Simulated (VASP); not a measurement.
# SnSe5 (P-62m) in VASP: a series of runs

The runs below take SnSe5 through single point, relaxation of cell and atoms, with PBE.

Everything below comes from runs of VASP 6.6.1. Logs are shortened: lines on timing, memory, paths and dates and some standing lists are left out, and cuts for length are marked.

**1. The cell of the first run**

Symmetry: P-62m, No. 189, hexagonal system. The conventional cell has a = 6.473 Å, b = 6.473 Å, c = 3.914 Å, α = 90.00°, β = 90.00°, γ = 120.00°. Within 4.0 Å of Sn (site symmetry -62m) lie 12 Se at 2.99 to 3.74 Å and 2 Sn at 3.91 Å. Se (site symmetry m2m) has 12 Se at 2.88 to 3.92 Å and 2 Sn at 2.99 Å within 4.0 Å. Se (site symmetry -6) has 11 Se at 2.88 to 3.91 Å and 3 Sn at 3.74 Å within 4.0 Å.

The cell was generated, and may not be a known phase.

**2. Single point, PBE**

INCAR

```
SYSTEM = SnSe5
ALGO = Normal
EDIFF = 1E-6
ENCUT = 520
GGA = PE
ISIF = 2
ISMEAR = 0
LASPH = .True.
LCHARG = .False.
LREAL = .False.
LWAVE = .False.
NBANDS = 31
NELM = 100
PREC = Accurate
SIGMA = 0.1
```

KPOINTS

```
k-points
0
Gamma
  6 6 10
  0 0 0
```

POSCAR

```
SnSe5
1.0
    6.4726274224      0.0000000000      0.0000000000
   -3.2363137112      5.6054597770      0.0000000000
    0.0000000000      0.0000000000      3.9135632187
Sn Se
1 5
Direct
    0.0000000000      0.0000000000      0.0000000000
    0.6503511858      0.0000000000      0.5000000000
    0.6666666667      0.3333333333      0.0000000000
    0.3496488142      0.3496488142      0.5000000000
    0.0000000000      0.6503511858      0.5000000000
    0.3333333333      0.6666666667      0.0000000000
```

Potentials or basis: VASP PAW PBE potentials, release 64 (Sn_d, Se).

On the command line:

```bash
$ cat potpaw_PBE.64/Sn_d/POTCAR potpaw_PBE.64/Se/POTCAR > POTCAR
$ mpirun -np 1 vasp_std > vasp.out
```

OUTCAR:

```text
SYSTEM = SnSe5
   EDIFF = 1E-6
   ENCUT = 520
   GGA = PE
   ISIF = 2
   ISMEAR = 0
   LASPH = .True.
   LREAL = .False.
   NELM = 100
   PREC = Accurate

 ion  position               nearest neighbor table
   1  0.000  0.000  0.000-   4 2.99   5 2.99   4 2.99   5 2.99   2 2.99   2 2.99
   2  0.650  0.000  0.500-   1 2.99   1 2.99
   3  0.667  0.333  0.000-
   4  0.350  0.350  0.500-   1 2.99   1 2.99
   5  0.000  0.650  0.500-   1 2.99   1 2.99
   6  0.333  0.667  0.000-

  LATTYP: Found a hexagonal cell.
 ALAT       =     6.4726274224
 C/A-ratio  =     0.6046328582

  Lattice vectors:

 A1 = (   6.4726274224,   0.0000000000,   0.0000000000)
 A2 = (  -3.2363137112,   5.6054597770,   0.0000000000)
 A3 = (   0.0000000000,   0.0000000000,   3.9135632187)

Analysis of symmetry for initial positions (statically):
=====================================================================
 Subroutine PRICEL returns:
 Original cell was already a primitive cell.

 Routine SETGRP: Setting up the symmetry group for a
 hexagonal supercell.

 Subroutine GETGRP returns: Found 12 space group operations
 (whereof 12 operations were pure point group operations)
 out of a pool of 24 trial point group operations.

The static configuration has the point symmetry D_3h.

Analysis of symmetry for dynamics (positions and initial velocities):
=====================================================================
 Subroutine PRICEL returns:
 Original cell was already a primitive cell.

 Routine SETGRP: Setting up the symmetry group for a
 hexagonal supercell.

 Subroutine GETGRP returns: Found 12 space group operations
 (whereof 12 operations were pure point group operations)
 out of a pool of 24 trial point group operations.

The dynamic configuration has the point symmetry D_3h.

 Subroutine INISYM returns: Found 12 space group operations
 (whereof 12 operations are pure point group operations),
 and found     1 'primitive' translations

----------------------------------------------------------------------------------------

                                     Primitive cell

  volume of cell :     141.9921

  direct lattice vectors                    reciprocal lattice vectors
     6.472627422  0.000000000  0.000000000     0.154496765  0.089198749  0.000000000
    -3.236313711  5.605459777  0.000000000     0.000000000  0.178397498  0.000000000
     0.000000000  0.000000000  3.913563219     0.000000000  0.000000000  0.255521617

  length of vectors
     6.472627422  6.472627422  3.913563219     0.178397498  0.178397498  0.255521617

  position of ions in fractional coordinates (direct lattice)
     0.000000000  0.000000000  0.000000000
     0.650351186  0.000000000  0.500000000
     0.666666667  0.333333333  0.000000000
     0.349648814  0.349648814  0.500000000
     0.000000000  0.650351186  0.500000000
     0.333333333  0.666666667  0.000000000

  ion indices of the primitive-cell ions
   primitive index   ion index
                 1           1
                 2           2
                 3           3
                 4           4
                 5           5
                 6           6

----------------------------------------------------------------------------------------

 KPOINTS: k-points

Automatic generation of k-mesh.
 Grid dimensions read from file:
 generate k-points for:    6    6   10

 Generating k-lattice:

  Cartesian coordinates                     Fractional coordinates (reciprocal lattice)
     0.025749461  0.014866458  0.000000000     0.166666667 -0.000000000  0.000000000
     0.000000000  0.029732916  0.000000000     0.000000000  0.166666667  0.000000000
     0.000000000  0.000000000  0.025552162     0.000000000  0.000000000  0.100000000

  Length of vectors
     0.029732916  0.029732916  0.025552162

  Shift w.r.t. Gamma in fractional coordinates (k-lattice)
     0.000000000  0.000000000  0.000000000

 Subroutine IBZKPT returns following result:
 ===========================================

 Found     42 irreducible k-points:

 Following reciprocal coordinates:
            Coordinates               Weight
  0.000000  0.000000  0.000000      1.000000
  0.166667  0.000000  0.000000      6.000000
  0.333333  0.000000  0.000000      6.000000
  0.500000  0.000000  0.000000      3.000000
  0.166667  0.166667  0.000000      6.000000
  0.333333  0.166667  0.000000     12.000000
[... 16 lines left out ...]
  0.166667  0.000000  0.300000     12.000000
  0.333333  0.000000  0.300000     12.000000
 [... further k-points ...]
   k-points           NKPTS =     42   k-points in BZ     NKDIM =     42   number of bands    NBANDS=     31
   number of dos      NEDOS =    301   number of ions     NIONS =      6
   total plane-waves  NPLWV =  69120
   dimension x,y,z NGX =    48 NGY =   48 NGZ =   30
   dimension x,y,z NGXF=    96 NGYF=   96 NGZF=   60
   ions per type =               1   5
   NGX,Y,Z   is equivalent  to a cutoff of  12.33, 12.33, 12.74 a.u.
   NGXF,Y,Z  is equivalent  to a cutoff of  24.66, 24.66, 25.49 a.u.
 SYSTEM =  SnSe5
   PREC   = accura    normal or accurate (medium, high low for compatibility)
   ISTART =      0    job   : 0-new  1-cont  2-samecut
   ICHARG =      2    charge: 1-file 2-atom 10-const
   ISPIN  =      1    spin polarized calculation?
   LNONCOLLINEAR =      F non collinear calculations
   LSORBIT =      F    spin-orbit coupling
   LASPH  =      T    aspherical Exc in radial PAW
   ENCUT  =  520.0 eV  38.22 Ry    6.18 a.u.  12.03 12.03  7.28*2*pi/ulx,y,z
   NELM   =    100;   NELMIN=  2; NELMDL= -5     # of ELM steps
   EDIFF  = 0.1E-05   stopping-criterion for ELM
   LREAL  =      F    real-space projection
   EDIFFG = 0.1E-04   stopping-criterion for IOM
   NSW    =      0    number of steps for IOM
   IBRION =     -1    ionic relax: 0-MD 1-quasi-New 2-CG
   NFREE  =      0    steps in history (QN), initial steepest desc. (CG)
   ISIF   =      2    stress and relaxation
   ISYM   =      2    0-nonsym 1-usesym 2-fastsym
   POTIM  = 0.5000    time-step for ionic-motion
   TEBEG  =    0.0;   TEEND  =   0.0 temperature during run
   PSTRESS=    0.0 pullay stress
   NELECT =      44.0000    total number of electrons
   NUPDOWN=      -1.0000    fix difference up-down
   EMIN   =  10.00;   EMAX   =-10.00  energy-range for DOS
   EFERMI =   0.00;   METHOD = LEGACY
   ISMEAR =     0;   SIGMA  =   0.10  broadening in eV -4-tet -1-fermi 0-gaus
   EFERMI_NEDOS =   21; number of points for ismear=-14 and -15
   IALGO  =     38    algorithm
   IMIX   =      4    mixing-type and parameters
     AMIX     =   0.40;   BMIX     =  1.00
     AMIX_MAG =   1.60;   BMIX_MAG =  1.00
  volume/ion in A,a.u.               =      23.67       159.70
  Fermi-wavevector in a.u.,A,eV,Ry     =   1.107825  2.093485 16.698094  1.227275
  Thomas-Fermi vector in A             =   2.244344
   LORBIT       =      0    0 simple, 1 ext, 2 COOP (PROOUT), +10 PAW based schemes
   GGA     = PE    functional components
   LHFCALC =     F    Hartree Fock is set to
   AEXX    =    0.0000 exact exchange contribution
   IVDW    =     0    specifies the selected vdW correction
   LEPSILON=     F    determine dielectric tensor
   LRPA    =     F    only Hartree local field effects (RPA)
 non-spin polarized calculation
 Gauss-broadening in eV      SIGMA  =   0.10
  energy-cutoff  :      520.00
  volume of cell :      141.99
 maximum number of plane-waves:      3852
   NGX = 25   NGY = 25   NGZ = 15

 number of electron      43.9999994 magnetization

 Free energy of the ion-electron system (eV)
  ---------------------------------------------------
  ext. energy  EPLUGINS =         0.00000000
  ---------------------------------------------------
  free energy    TOTEN  =       -20.28349760 eV

  energy without entropy =      -20.26033853  energy(sigma->0) =      -20.27191807

 E-fermi :   5.0870     XC(G=0):  -9.9490

 val. band max:        5.0847262201   @ k =   0.3333   0.1667   0.3000
 cond. band min:       5.0929272350   @ k =   0.3333   0.1667   0.2000
 fundamental gap:      0.0082010149
 Fermi energy:         5.0870485736

 k-point     1 :       0.0000    0.0000    0.0000
  band No.  band energies     occupation
      1     -16.5752      2.00000
      2     -16.5752      2.00000
      3     -16.5570      2.00000
      4     -16.5467      2.00000
      5     -16.5467      2.00000
      6     -10.3423      2.00000
[... 23 lines left out ...]
     30      10.0442      0.00000
     31      12.1163      0.00000

 k-point     2 :       0.1667    0.0000    0.0000
  band No.  band energies     occupation
      1     -16.5752      2.00000
      2     -16.5752      2.00000
      3     -16.5570      2.00000
      4     -16.5467      2.00000
      5     -16.5467      2.00000
      6     -10.2606      2.00000
[... 23 lines left out ...]
     30       9.8292      0.00000
     31      11.3931      0.00000

 k-point     3 :       0.3333    0.0000    0.0000
  band No.  band energies     occupation
      1     -16.5753      2.00000
      2     -16.5751      2.00000
      3     -16.5569      2.00000
      4     -16.5467      2.00000
      5     -16.5467      2.00000
      6     -10.0333      2.00000
[... 23 lines left out ...]
     30       9.9887      0.00000
     31      10.7877      0.00000

 k-point     4 :       0.5000    0.0000    0.0000
  band No.  band energies     occupation
      1     -16.5754      2.00000
      2     -16.5750      2.00000
      3     -16.5569      2.00000
      4     -16.5467      2.00000
      5     -16.5467      2.00000
      6      -9.8155      2.00000
[... 635 lines left out ...]
     30      11.9838      0.00000
     31      12.9384      0.00000

 k-point    23 :       0.1667    0.0000    0.3000
  band No.  band energies     occupation
      1     -16.5735      2.00000
      2     -16.5735      2.00000
      3     -16.5582      2.00000
      4     -16.5581      2.00000
      5     -16.5339      2.00000
      6      -9.5655      2.00000
[... 23 lines left out ...]
     30      12.1584      0.00000
     31      12.3363      0.00000

 k-point    24 :       0.3333    0.0000    0.3000
  band No.  band energies     occupation
      1     -16.5736      2.00000
      2     -16.5734      2.00000
      3     -16.5583      2.00000
      4     -16.5581      2.00000
      5     -16.5338      2.00000
      6      -9.3572      2.00000
[... 23 lines left out ...]
     30      12.0128      0.00000
     31      12.2784      0.00000

 [... further k-points ...]

------------------------ aborting loop because EDIFF is reached ----------------------------------------

  FORCE on cell =-STRESS in cart. coord.  units (eV):
  Direction    XX          YY          ZZ          XY          YZ          ZX
  --------------------------------------------------------------------------------------
  -------------------------------------------------------------------------------------
  Total        0.0092638      0.0092638      0.0321457     -0.0000000      0.0000000      0.0000000
  in kB        0.1045285      0.1045285      0.3627184     -0.0000000      0.0000000      0.0000000
  external PRESSURE =       0.1905918 kB  Pullay stress =       0.0000000 kB

 VOLUME and BASIS-vectors are now :
 -----------------------------------------------------------------------------
  energy-cutoff  :      520.00
  volume of cell :      141.99
      direct lattice vectors                 reciprocal lattice vectors
     6.472627422  0.000000000  0.000000000     0.154496765  0.089198749  0.000000000
    -3.236313711  5.605459777  0.000000000     0.000000000  0.178397498  0.000000000
     0.000000000  0.000000000  3.913563219     0.000000000  0.000000000  0.255521617

 POSITION                                       TOTAL-FORCE (eV/Angst)
 -----------------------------------------------------------------------------------
      0.00000      0.00000      0.00000         0.000000     -0.000000      0.000000
      4.20948      0.00000      1.95678        -0.001257     -0.000000      0.000000
      3.23631      1.86849      0.00000         0.000000     -0.000000      0.000000
      1.13157      1.95994      1.95678         0.000628      0.001088      0.000000
     -2.10474      3.64552      1.95678         0.000628     -0.001088      0.000000
     -0.00000      3.73697      0.00000         0.000000     -0.000000      0.000000
 -----------------------------------------------------------------------------------
    total drift:                               -0.000000     -0.000001      0.000000

  FREE ENERGIE OF THE ION-ELECTRON SYSTEM (eV)
  ---------------------------------------------------
  free  energy   TOTEN  =       -20.2834976033 eV

  energy  without entropy=      -20.2603385337  energy(sigma->0) =      -20.27191807
```

Wall time 86 s (1 thread of AMD EPYC 9R45 (Zen 5), shared host); peak memory 0.3 GiB.

Results:

| Property | Result |
| --- | --- |
| Free energy | -20.2835 eV |
| Pressure | 0.0 GPa |
| Band gap on the k mesh | zero (bands 22 and 23 overlap by 0.63 eV) |

Levels at points of the mesh, in eV from the Fermi level:
| k point | band 20 | band 21 | band 22 | band 23 | band 24 | band 25 |
| --- | --- | --- | --- | --- | --- | --- |
| (0.00, 0.00, 0.00) | -1.63 | -1.00 | -1.00 | 0.12 | 0.73 | 1.08 |
| (0.50, 0.00, 0.00) | -2.07 | -0.15 | -0.15 | 0.34 | 0.84 | 1.14 |
| (0.00, 0.00, 0.50) | -0.66 | -0.66 | -0.42 | -0.05 | 0.62 | 0.62 |
| (0.50, 0.00, 0.50) | -1.73 | -1.42 | -0.52 | -0.35 | 1.41 | 1.63 |

Caveat: semilocal functionals underestimate gaps, and a narrow one can read as zero; spin-orbit coupling is left out, which moves the levels of the heavy elements.

(Part 1 of 2 ends here.)
